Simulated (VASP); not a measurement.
# BaS (Pm-3m) in VASP: G0W0 quasiparticle levels with PBE

Aim: the G0W0 quasiparticle levels of BaS with PBE.

Everything below comes from runs of VASP 6.6.1. Logs are shortened: lines on timing, memory, paths and dates and some standing lists are left out, and cuts for length are marked.

### 1 The cell of the first run

The structure is cubic, space group Pm-3m (No. 221). The conventional cell has a = 3.834 Å, b = 3.834 Å, c = 3.834 Å, α = 90.00°, β = 90.00°, γ = 90.00°. Within 4.4 Å of Ba (site symmetry m-3m) lie 8 S at 3.32 Å and 6 Ba at 3.83 Å. S (site symmetry m-3m) has 8 Ba at 3.32 Å and 6 S at 3.83 Å within 4.4 Å.

### 2 G0W0 quasiparticle levels, PBE

File POSCAR:

```
BaS
1.0
    3.8337582654      0.0000000000      0.0000000000
    0.0000000000      3.8337582654      0.0000000000
    0.0000000000      0.0000000000      3.8337582654
Ba S
1 1
Direct
    0.0000000000      0.0000000000      0.0000000000
    0.5000000000      0.5000000000      0.5000000000
```

File INCAR.step1:

```
SYSTEM = BaS
  ALGO = Normal
  EDIFF = 1E-8
  ENCUT = 500
  GGA = PE
  ISMEAR = 0
  LASPH = .TRUE.
  LCHARG = .FALSE.
  LREAL = .FALSE.
  LWAVE = .TRUE.
  NELM = 60
  PREC = Accurate
  SIGMA = 0.01
```

File INCAR.step2:

```
SYSTEM = BaS
  ALGO = Exact
  EDIFF = 1E-8
  ENCUT = 500
  GGA = PE
  ISMEAR = 0
  ISTART = 1
  LASPH = .TRUE.
  LCHARG = .FALSE.
  LOPTICS = .TRUE.
  LREAL = .FALSE.
  LWAVE = .TRUE.
  NBANDS = 82
  NELM = 1
  PREC = Accurate
  SIGMA = 0.01
```

File INCAR.step3:

```
SYSTEM = BaS
  ALGO = EVGW0
  EDIFF = 1E-8
  ENCUT = 500
  ENCUTGW = 150.0
  GGA = PE
  ISMEAR = 0
  ISTART = 1
  LASPH = .TRUE.
  LCHARG = .FALSE.
  LREAL = .FALSE.
  LWAVE = .FALSE.
  NBANDS = 82
  NBANDSGW = 16
  NELMGW = 1
  NOMEGA = 96
  OMEGAMAX = 20
  PREC = Accurate
  PRECFOCK = Fast
  SIGMA = 0.01
```

File KPOINTS:

```
k-points
0
G
  4 4 4
  0 0 0
```

Potentials or basis: VASP PAW PBE potentials, release 64 (Ba_sv_GW, S_GW).

Command:

```sh
$ cat potpaw_PBE.64/Ba_sv_GW/POTCAR potpaw_PBE.64/S_GW/POTCAR > POTCAR
$ cp INCAR.step1 INCAR
$ mpirun -np 1 vasp_std > vasp.out
$ cp INCAR.step2 INCAR
$ mpirun -np 1 vasp_std > vasp.out
$ cp INCAR.step3 INCAR
$ mpirun -np 1 vasp_std > vasp.out
```

OUTCAR:

```text
SYSTEM = BaS
   EDIFF = 1E-8
   ENCUT = 500
   ENCUTGW = 150.0
   GGA = PE
   ISMEAR = 0
   ISTART = 1
   LASPH = .TRUE.
   LREAL = .FALSE.
   NELMGW = 1
   PREC = Accurate
   PRECFOCK = Fast

 ion  position               nearest neighbor table
   1  0.000  0.000  0.000-
   2  0.500  0.500  0.500-

  LATTYP: Found a simple cubic cell.
 ALAT       =     3.8337582654

  Lattice vectors:

 A1 = (   3.8337582654,   0.0000000000,   0.0000000000)
 A2 = (   0.0000000000,   3.8337582654,   0.0000000000)
 A3 = (   0.0000000000,   0.0000000000,   3.8337582654)

Analysis of symmetry for initial positions (statically):
=====================================================================
 Subroutine PRICEL returns:
 Original cell was already a primitive cell.

 Routine SETGRP: Setting up the symmetry group for a
 simple cubic supercell.

 Subroutine GETGRP returns: Found 48 space group operations
 (whereof 48 operations were pure point group operations)
 out of a pool of 48 trial point group operations.

The static configuration has the point symmetry O_h .

Analysis of symmetry for dynamics (positions and initial velocities):
=====================================================================
 Subroutine PRICEL returns:
 Original cell was already a primitive cell.

 Routine SETGRP: Setting up the symmetry group for a
 simple cubic supercell.

 Subroutine GETGRP returns: Found 48 space group operations
 (whereof 48 operations were pure point group operations)
 out of a pool of 48 trial point group operations.

The dynamic configuration has the point symmetry O_h .

 Subroutine INISYM returns: Found 48 space group operations
 (whereof 48 operations are pure point group operations),
 and found     1 'primitive' translations

----------------------------------------------------------------------------------------

                                     Primitive cell

  volume of cell :      56.3474

  direct lattice vectors                    reciprocal lattice vectors
     3.833758265  0.000000000  0.000000000     0.260840651  0.000000000  0.000000000
     0.000000000  3.833758265  0.000000000     0.000000000  0.260840651  0.000000000
     0.000000000  0.000000000  3.833758265     0.000000000  0.000000000  0.260840651

[... 48 lines left out ...]
  0.500000  0.500000  0.250000      6.000000
  0.500000  0.500000  0.500000      1.000000
   k-points           NKPTS =     10   k-points in BZ     NKDIM =     64   number of bands    NBANDS=     82
   number of dos      NEDOS =    301   number of ions     NIONS =      2
   total plane-waves  NPLWV =  21952
   dimension x,y,z NGX =    28 NGY =   28 NGZ =   28
   dimension x,y,z NGXF=    56 NGYF=   56 NGZF=   56
   ions per type =               1   1
   NGX,Y,Z   is equivalent  to a cutoff of  12.14, 12.14, 12.14 a.u.
   NGXF,Y,Z  is equivalent  to a cutoff of  24.28, 24.28, 24.28 a.u.
 SYSTEM =  BaS
   PREC   = accura    normal or accurate (medium, high low for compatibility)
   ISTART =      1    job   : 0-new  1-cont  2-samecut
   ICHARG =      0    charge: 1-file 2-atom 10-const
   ISPIN  =      1    spin polarized calculation?
   LNONCOLLINEAR =      F non collinear calculations
   LSORBIT =      F    spin-orbit coupling
   LASPH  =      T    aspherical Exc in radial PAW
   ENCUT  =  500.0 eV  36.75 Ry    6.06 a.u.   6.99  6.99  6.99*2*pi/ulx,y,z
   NELM   =     60;   NELMIN=  2; NELMDL=  0     # of ELM steps
   EDIFF  = 0.1E-07   stopping-criterion for ELM
   LREAL  =      F    real-space projection
   EDIFFG = 0.1E-06   stopping-criterion for IOM
   NSW    =      0    number of steps for IOM
   IBRION =     -1    ionic relax: 0-MD 1-quasi-New 2-CG
   NFREE  =      0    steps in history (QN), initial steepest desc. (CG)
   ISIF   =      0    stress and relaxation
   ISYM   =      3    0-nonsym 1-usesym 2-fastsym
   POTIM  = 0.5000    time-step for ionic-motion
   TEBEG  =    0.0;   TEEND  =   0.0 temperature during run
   PSTRESS=    0.0 pullay stress
   NELECT =      16.0000    total number of electrons
   NUPDOWN=      -1.0000    fix difference up-down
   EMIN   =  10.00;   EMAX   =-10.00  energy-range for DOS
   EFERMI =   0.00;   METHOD = LEGACY
   ISMEAR =     0;   SIGMA  =   0.01  broadening in eV -4-tet -1-fermi 0-gaus
   EFERMI_NEDOS =   21; number of points for ismear=-14 and -15
   IALGO  =     38    algorithm
   IMIX   =      4    mixing-type and parameters
     AMIX     =   0.40;   BMIX     =  1.00
     AMIX_MAG =   1.60;   BMIX_MAG =  1.00
  volume/ion in A,a.u.               =      28.17       190.13
  Fermi-wavevector in a.u.,A,eV,Ry     =   1.076028  2.033397 15.753309  1.157836
  Thomas-Fermi vector in A             =   2.211901
   LORBIT       =      0    0 simple, 1 ext, 2 COOP (PROOUT), +10 PAW based schemes
   GGA     = PE    functional components
   LHFCALC =     T    Hartree Fock is set to
   PRECFOCK=fast      Normal, Fast or Accurate (Low or Medium for compatibility)
   ENCUT4O =  -1.0   cutoff for four orbital integrals eV
   NKREDX  =     1    reduce k-point grid by
   NKREDY  =     1    reduce k-point grid by
   NKREDZ  =     1    reduce k-point grid by
   AEXX    =    1.0000 exact exchange contribution
   HFSCREEN=    0.0000 screening length (either q_TF or 0.3 A-1)
   HFSCREENC=   0.0000 screening length for correlation (either q_TF or 0.3 A-1)
   ENCUTFOCK=  -1.0 apply spherical cutoff to Coloumb kernel
   IVDW    =     0    specifies the selected vdW correction
   LEPSILON=     F    determine dielectric tensor
   LRPA    =     F    only Hartree local field effects (RPA)
   LRPAFORCE           =     F    calculate RPA forces
   ENCUTGW             = 150.0    cutoff for response function in eV
   ENCUTGWSOFT         = 120.0    soft cutoff for Coulomb kernel in GW response function in eV
   ENCUTLF             =  -1.0    cutoff for local field effects
   NELMGW              =     1    number of iterations in solving QP/BSE equation
   NELMHF              =     1    number of iterations in the inner HF iteration
   NKREDLFX            =     1    NKREDLFY  =   1   NKREDLFZ  =   1
 non-spin polarized calculation
 Gauss-broadening in eV      SIGMA  =   0.01
  energy-cutoff  :      500.00
  volume of cell :       56.35
 maximum number of plane-waves:      1472
 NGX is ok and might be reduce to    28
  NGX = 16; NGY = 16; NGZ = 16
   NGX = 13   NGY = 13   NGZ = 13
 maximum number of plane-waves:       251

 QP shifts <psi_nk| G(iteration)W_0 |psi_nk>: iteration 1
 for sc-GW calculations column KS-energies equals QP-energies in previous step
 and V_xc(KS)=  KS-energies - (<T + V_ion + V_H > + <T+V_H+V_ion>^1  + <V_x>^1)

 k-point   1 :       0.0000    0.0000    0.0000
  band No.  KS-energies  QP-energies   sigma(KS)   V_xc(KS)     V^pw_x(r,r')   Z            occupation Imag(sigma)

      1     -22.1602     -22.5105     -15.6855     -15.0898     -24.3553       0.5879       2.0000       1.0893
      2      -6.9638      -8.0322     -15.4327     -14.0222     -19.0549       0.7575       2.0000       0.1837
      3      -6.9638      -8.0322     -15.4327     -14.0222     -19.0549       0.7575       2.0000       0.1837
      4      -6.9638      -8.0322     -15.4327     -14.0222     -19.0549       0.7575       2.0000       0.1837
      5      -6.1477      -6.5920     -13.9040     -13.2105     -20.9534       0.6406       2.0000       0.9408
      6       4.7682       4.2444     -13.5545     -12.8519     -15.7410       0.7455       2.0000       0.0542
[... 175 lines left out ...]
      2      -7.5906      -8.6862     -15.0208     -13.5509     -18.7299       0.7454       2.0000       0.1667
      3      -7.5906      -8.6862     -15.0208     -13.5509     -18.7299       0.7454       2.0000       0.1667
      4      -7.5906      -8.6862     -15.0208     -13.5509     -18.7299       0.7454       2.0000       0.1667
      5      -5.3627      -5.8527     -14.5036     -13.7955     -21.2487       0.6919       2.0000       0.9141
      6       2.1508       1.4514     -11.9869     -11.0095     -14.8225       0.7156       2.0000       0.1094
[... 8 lines left out ...]
     15      13.6381      17.8293      -8.8213     -14.5829      -2.5333       0.7274       0.0000      -0.1330
     16      13.9174      18.4266      -8.6507     -14.8663      -2.1882       0.7255       0.0000      -0.1345
```

OUTCAR.step1:

```text
SYSTEM = BaS
   EDIFF = 1E-8
   ENCUT = 500
   GGA = PE
   ISMEAR = 0
   LASPH = .TRUE.
   LREAL = .FALSE.
[... 354 lines left out ...]
      0.00000      0.00000      0.00000         0.000000      0.000000      0.000000
      1.91688      1.91688      1.91688         0.000000      0.000000      0.000000
 -----------------------------------------------------------------------------------
    total drift:                               -0.000000      0.000000      0.000000

  FREE ENERGIE OF THE ION-ELECTRON SYSTEM (eV)
  ---------------------------------------------------
  free  energy   TOTEN  =       -11.1766274269 eV

  energy  without entropy=      -11.1766274269  energy(sigma->0) =      -11.17662743
```

OUTCAR.step2:

```text
SYSTEM = BaS
   EDIFF = 1E-8
   ENCUT = 500
   GGA = PE
[... 770 lines left out ...]
  --------------------------------------------------------------------------------------------------------------
     0.00000     7.49089     7.49089     7.49089    -0.00000    -0.00000    -0.00000
     1.03469     8.19938     8.19938     8.19938    -0.00000    -0.00000    -0.00000
     2.06938     8.44145     8.44145     8.44145    -0.00000    -0.00000    -0.00000
     3.10407     9.96798     9.96798     9.96798    -0.00000    -0.00000    -0.00000
     4.13876     5.80505     5.80505     5.80505     0.00000    -0.00000     0.00000
     5.17345     1.88858     1.88858     1.88858    -0.00000    -0.00000     0.00000
[... 92 lines left out ...]
   101.39962     0.96086     0.96086     0.96086     0.00000     0.00000     0.00000
   102.43431     0.96168     0.96168     0.96168     0.00000     0.00000     0.00000
```

It took 3.9 min on 1 thread of Intel Xeon Platinum 8259CL at 2.50GHz (Skylake/Cascade Lake), shared host; peak memory 0.72 GiB.

Results:

```
Quasiparticle gap                                   : 2.56 eV
Least direct quasiparticle gap                      : 2.65 eV
Band gap of the starting levels on the mesh         : 1.55 eV
Least direct gap of the starting levels on the mesh : 1.63 eV
```

Caveat: the k points lie up to 0.41 Å⁻¹ apart; bands, screening cutoff and mesh are small and nothing is extrapolated, so the quasiparticle values aren't converged; the structure was generated, so it needn't be the stable form of BaS; spin-orbit coupling is left out, which moves the levels of the heavy elements.
